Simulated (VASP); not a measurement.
Input of a VASP 6.6.1 run:

Contents of INCAR:

```
  PREC = Accurate
  ENCUT = 520
  EDIFF = 1E-6
  ISMEAR = -1
  SIGMA = 0.05
  LREAL = False
  LASPH = True
  NELM = 150
  ALGO = Normal
  ISIF = 2
  LWAVE = False
  LCHARG = False
  ISPIN = 2
  MAGMOM = 1.5
  LORBIT = 11
  LMAXMIX = 4
  GGA = PE
  NBANDS = 16
```

The input KPOINTS:

```
Automatic mesh
0
Gamma
  19 19 19
```

Contents of POSCAR:

```
V
1.0
    0.0000000000      1.9395773324      1.9395773324
    1.9395773324      0.0000000000      1.9395773324
    1.9395773324      1.9395773324      0.0000000000
V
1
Direct
    0.0000000000      0.0000000000      0.0000000000
```

Potentials or basis: VASP PAW PBE potentials, release 64 (V_sv).

Run with:

```bash
$ cat potpaw_PBE.64/V_sv/POTCAR > POTCAR
$ mpirun -np 1 vasp_std > vasp.out
```

Estimate the net moment.

0.00 μB per cell.

What does it give for the pressure?

-7.6 GPa.

Timing: the PBE single point behind this took 35 s of wall time on one MPI rank of Intel Xeon 6975P-C (Granite Rapids). The host was shared, so the time is rough.
